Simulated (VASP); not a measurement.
# SnO2 in VASP: a series of runs

Runs on SnO2. Level: PBE+D3(BJ). Tasks: single point.

Program: VASP 6.6.1. These are calculated values, not measurements. Logs are shortened: lines on timing, memory, paths and dates and some standing lists are left out, and cuts for length are marked.

## (1) The cell of the first run

The cell holds a slab with vacuum, 3 atoms: a = 3.090 Å, b = 3.090 Å, c = 22.421 Å, α = 90.00°, β = 90.00°, γ = 120.00°.

## (2) Single point, PBE+D3(BJ)

INCAR reads:

```
PREC     = Accurate       # precision mode
ENCUT    = 520            # plane-wave cutoff, eV
EDIFF    = 1E-6           # SCF threshold, eV
ISMEAR   = 0              # smearing method
SIGMA    = 0.05           # smearing width, eV
LREAL    = F              # projectors in reciprocal space
LASPH    = T              # aspherical terms in the spheres
NELM     = 120            # most SCF steps
ALGO     = Normal         # electronic algorithm
ISIF     = 2              # what is computed and relaxed
LWAVE    = F              # write WAVECAR
LCHARG   = F              # write CHGCAR
LDIPOL   = T            
IDIPOL   = 3            
DIPOL    = 0.5 0.5 0.256
GGA      = PE             # functional
IVDW     = 12             # dispersion correction
NBANDS   = 20             # bands
GGA_COMPAT= F            
NELMDL   = -8
```

KPOINTS reads:

```
Automatic mesh
0
Gamma
  9 9 1
```

POSCAR reads:

```
SnO2
1.0
    3.0899078398      0.0000000000      0.0000000000
   -1.5449539199      2.6759386846      0.0000000000
    0.0000000000      0.0000000000     22.4214588800
Sn O
1 2
Direct
    0.0000000000      0.0000000000      0.2555750164
    0.3333333333      0.6666666667      0.3104494439
    0.3333333333      0.6666666667      0.2007005888
```

Potentials or basis: VASP PAW PBE potentials, release 64 (Sn_d, O).

The run is started by

```
> cat potpaw_PBE.64/Sn_d/POTCAR potpaw_PBE.64/O/POTCAR > POTCAR
> mpirun -np 1 vasp_std > vasp.out
```

OUTCAR:

```text
PREC = Accurate
   ENCUT = 520
   EDIFF = 1E-6
   ISMEAR = 0
   LREAL = F
   LASPH = T
   NELM = 120
   ISIF = 2
   GGA = PE
   IVDW = 12
   NELMDL = -8
 IVDW          = 12

 ion  position               nearest neighbor table
   1  0.000  0.000  0.256-   2 2.17   2 2.17   2 2.17   3 2.17   3 2.17   3 2.17
   2  0.333  0.667  0.310-   1 2.17   1 2.17   1 2.17
   3  0.333  0.667  0.201-   1 2.17   1 2.17   1 2.17

  LATTYP: Found a hexagonal cell.
 ALAT       =     3.0899078398
 C/A-ratio  =     7.2563519828

  Lattice vectors:

 A1 = (   3.0899078398,   0.0000000000,   0.0000000000)
 A2 = (  -1.5449539199,   2.6759386846,   0.0000000000)
 A3 = (   0.0000000000,   0.0000000000,  22.4214588800)

Analysis of symmetry for initial positions (statically):
=====================================================================
 Subroutine PRICEL returns:
 Original cell was already a primitive cell.

 Routine SETGRP: Setting up the symmetry group for a
 hexagonal supercell.

 Subroutine GETGRP returns: Found 12 space group operations
 (whereof  6 operations were pure point group operations)
 out of a pool of 24 trial point group operations.

The static configuration has the point symmetry C_3v.
 The point group associated with its full space group is D_3h.

Analysis of symmetry for dynamics (positions and initial velocities):
=====================================================================
 Subroutine PRICEL returns:
 Original cell was already a primitive cell.

 Routine SETGRP: Setting up the symmetry group for a
 hexagonal supercell.

 Subroutine GETGRP returns: Found 12 space group operations
 (whereof  6 operations were pure point group operations)
 out of a pool of 24 trial point group operations.

The dynamic configuration has the point symmetry C_3v.
 The point group associated with its full space group is D_3h.

 Subroutine INISYM returns: Found 12 space group operations
 (whereof  6 operations are pure point group operations),
 and found     1 'primitive' translations

----------------------------------------------------------------------------------------

                                     Primitive cell

  volume of cell :     185.3897

  direct lattice vectors                    reciprocal lattice vectors
     3.089907840  0.000000000  0.000000000     0.323634248  0.186850320  0.000000000
    -1.544953920  2.675938685  0.000000000     0.000000000  0.373700640  0.000000000
[... 79 lines left out ...]
   NFREE  =      0    steps in history (QN), initial steepest desc. (CG)
   ISIF   =      2    stress and relaxation
   ISYM   =      2    0-nonsym 1-usesym 2-fastsym
   POTIM  = 0.5000    time-step for ionic-motion
   TEBEG  =    0.0;   TEEND  =   0.0 temperature during run
   PSTRESS=    0.0 pullay stress
   NELECT =      26.0000    total number of electrons
   NUPDOWN=      -1.0000    fix difference up-down
   EMIN   =  10.00;   EMAX   =-10.00  energy-range for DOS
   EFERMI =   0.00;   METHOD = LEGACY
   ISMEAR =     0;   SIGMA  =   0.05  broadening in eV -4-tet -1-fermi 0-gaus
   EFERMI_NEDOS =   21; number of points for ismear=-14 and -15
   IALGO  =     38    algorithm
   IMIX   =      4    mixing-type and parameters
     AMIX     =   0.40;   BMIX     =  1.00
     AMIX_MAG =   1.60;   BMIX_MAG =  1.00
  volume/ion in A,a.u.               =      61.80       417.02
  Fermi-wavevector in a.u.,A,eV,Ry     =   0.850558  1.607322  9.843127  0.723449
  Thomas-Fermi vector in A             =   1.966554
   LORBIT       =      0    0 simple, 1 ext, 2 COOP (PROOUT), +10 PAW based schemes
   GGA     = PE    functional components
   LHFCALC =     F    Hartree Fock is set to
   AEXX    =    0.0000 exact exchange contribution
   IVDW    =    12    specifies the selected vdW correction
   LEPSILON=     F    determine dielectric tensor
   LRPA    =     F    only Hartree local field effects (RPA)
 non-spin polarized calculation
 Gauss-broadening in eV      SIGMA  =   0.05
  energy-cutoff  :      520.00
  volume of cell :      185.39
 maximum number of plane-waves:      5018
 NGX is ok and might be reduce to    24
   NGX = 11   NGY = 11   NGZ = 83

 number of electron      26.0000007 magnetization

 dipolmoment           0.000000      0.000000      0.000001 electrons x Angstroem

 Free energy of the ion-electron system (eV)
  ---------------------------------------------------
  ext. energy  EPLUGINS =         0.00000000
  ---------------------------------------------------
  free energy    TOTEN  =       -16.72498222 eV

  energy without entropy =      -16.72498222  energy(sigma->0) =      -16.72498222

 E-fermi :  -5.3192     XC(G=0):  -2.7191

 val. band max:       -5.6277956078   @ k =   0.3333   0.3333   0.0000
 cond. band min:      -4.9661661249   @ k =   0.0000   0.0000   0.0000
 fundamental gap:      0.6616294829
 Fermi energy:        -5.3191663576

 k-point     1 :       0.0000    0.0000    0.0000
  band No.  band energies     occupation
      1     -26.3831      2.00000
      2     -26.3831      2.00000
      3     -26.3187      2.00000
      4     -26.0563      2.00000
      5     -26.0563      2.00000
      6     -24.1457      2.00000
[... 265 lines left out ...]
     19       7.4888      0.00000
     20       7.9609      0.00000

------------------------ aborting loop because EDIFF is reached ----------------------------------------

 vacuum level on the upper side and lower side of the slab       (xc-potential included)        -0.144        -0.144

 Edisp (eV)   -0.37261

 E8    (eV) :    -0.1570

  FORCE on cell =-STRESS in cart. coord.  units (eV):
  Direction    XX          YY          ZZ          XY          YZ          ZX
  --------------------------------------------------------------------------------------
  -------------------------------------------------------------------------------------
  Total       0.18525     0.18525     0.12542     0.00000     0.00000     0.00000
  in kB       1.60093     1.60093     1.08389     0.00000     0.00000     0.00000
  external pressure =        1.43 kB  Pullay stress =        0.00 kB

 VOLUME and BASIS-vectors are now :
 -----------------------------------------------------------------------------
  energy-cutoff  :      520.00
  volume of cell :      185.39
      direct lattice vectors                 reciprocal lattice vectors
     3.089907840  0.000000000  0.000000000     0.323634248  0.186850320  0.000000000
    -1.544953920  2.675938685  0.000000000     0.000000000  0.373700640  0.000000000
     0.000000000  0.000000000 22.421458880     0.000000000  0.000000000  0.044600131

 POSITION                                       TOTAL-FORCE (eV/Angst)
 -----------------------------------------------------------------------------------
      0.00000      0.00000      5.73036         0.000000     -0.000000     -0.000000
     -0.00000      1.78396      6.96073        -0.000000      0.000000      0.074142
     -0.00000      1.78396      4.50000        -0.000000      0.000000     -0.074142
 -----------------------------------------------------------------------------------
    total drift:                                0.000000     -0.000000      0.000076

  FREE ENERGIE OF THE ION-ELECTRON SYSTEM (eV)
  ---------------------------------------------------
  free  energy   TOTEN  =       -17.0975881543 eV

  energy  without entropy=      -17.0975881543  energy(sigma->0) =      -17.09758815

 vacuum level on the upper side and lower side of the slab         2.736         2.736
```

OSZICAR:

```text
N       E                     dE             d eps       ncg     rms          rms(c)
DAV:   1     0.253638042838E+03    0.25364E+03   -0.11959E+04   496   0.115E+03
DAV:   2     0.159604589056E+02   -0.23768E+03   -0.22898E+03   648   0.297E+02
DAV:   3    -0.186986202814E+02   -0.34659E+02   -0.34505E+02   588   0.133E+02
[... 15 lines left out ...]
DAV:  19    -0.167249687073E+02   -0.17275E-04   -0.11653E-06   500   0.868E-03    0.140E-03
DAV:  20    -0.167249776709E+02   -0.89636E-05   -0.35570E-07   492   0.651E-03    0.692E-04
DAV:  21    -0.167249807657E+02   -0.30948E-05   -0.72504E-08   488   0.175E-03    0.243E-04
DAV:  22    -0.167249818202E+02   -0.10545E-05   -0.17399E-08   456   0.970E-04    0.120E-04
DAV:  23    -0.167249822247E+02   -0.40451E-06   -0.67370E-09   416   0.450E-04
   1 F= -.17097588E+02 E0= -.17097588E+02  d E =-.197946E-19
```

It took 80 s on 1 thread of Intel Xeon 8481C, shared host; peak memory 0.3 GiB.

Results:

```yaml
Free_energy: -17.0976 eV
Largest_force: 0.074 eV/Å
Band_gap_on_the_k_mesh: 0.66 eV (least direct gap 1.35 eV)
Dispersion_energy_per_atom: -0.124 eV
```

Forces on the atoms (eV/Å):
```
Sn   0.000  0.000  0.000
O    0.000  0.000  0.074
O    0.000  0.000 -0.074
```

Levels at points of the mesh, in eV from the valence-band top:
```csv
k point,band 11,band 12,band 13,band 14,band 15,band 16
"(0.00, 0.00, 0.00)",-0.81,-0.81,-0.69,0.66,5.75,8.13
```

Caveat: semilocal functionals underestimate gaps, and a narrow one can read as zero; spin-orbit coupling is left out, which moves the levels of the heavy elements.

## (3) Single point, PBE+D3(BJ)

This run uses another cell than the first one.

INCAR reads:

```
SYSTEM = SnO2
PREC = Accurate ; ENCUT = 520
EDIFF = 1E-6 ; ISMEAR = 0
SIGMA = 0.02 ; LREAL = .FALSE.
LASPH = .TRUE. ; NELM = 120
ALGO = Normal ; ISIF = 2
LWAVE = .FALSE. ; LCHARG = .TRUE.
LDIPOL = .TRUE. ; IDIPOL = 3
DIPOL = 0.5 0.5 0.500 ; GGA = PE
IVDW = 12 ; LELF = .TRUE.
LVHAR = .TRUE. ; LVACPOTAV = .TRUE.
NBANDS = 20 ; GGA_COMPAT = .FALSE.
NELMDL = -8
```

KPOINTS reads:

```
regular mesh
0
G
  12 12 1
  0 0 0
```

POSCAR reads:

```
SnO2
1.0
    3.0899080358      0.0000000000      0.0000000000
   -1.5449540179      2.6759388543      0.0000000000
    0.0000000000      0.0000000000     32.0000000000
Sn O
1 2
Direct
    0.0000000000      0.0000000000      0.5000000000
    0.3333333333      0.6666666667      0.5384489267
    0.3333333333      0.6666666667      0.4615510733
```

Potentials or basis: VASP PAW PBE potentials, release 64 (Sn_d, O).

The run is started by

```
> cat potpaw_PBE.64/Sn_d/POTCAR potpaw_PBE.64/O/POTCAR > POTCAR
> mpirun -np 1 vasp_std > vasp.out
```

Run time: 3.8 min. Hardware: 1 thread of Intel Xeon (Emerald Rapids), shared host; peak memory 0.41 GiB.

Results (log left out):

| Property | Result |
| --- | --- |
| Free energy | -17.0975 eV |
| Largest force | 0.074 eV/Å |
| Band gap on the k mesh | 0.66 eV (least direct gap 1.35 eV) |
| Dispersion energy per atom | -0.124 eV |

Forces in eV/Å, atoms in the order of the input:
```
Sn   0.000  0.000  0.000
O    0.000  0.000  0.074
O    0.000  0.000 -0.074
```

Levels at points of the mesh, in eV from the valence-band top:
```tsv
k point	band 11	band 12	band 13	band 14	band 15	band 16
(0.00, 0.00, 0.00)	-0.81	-0.81	-0.69	0.66	5.75	8.14
(0.50, 0.00, 0.00)	-2.66	-0.98	-0.07	3.80	4.42	9.47
```

Caveat: semilocal functionals underestimate gaps, and a narrow one can read as zero; spin-orbit coupling is left out, which moves the levels of the heavy elements.

(Part 1 of 2 ends here.)
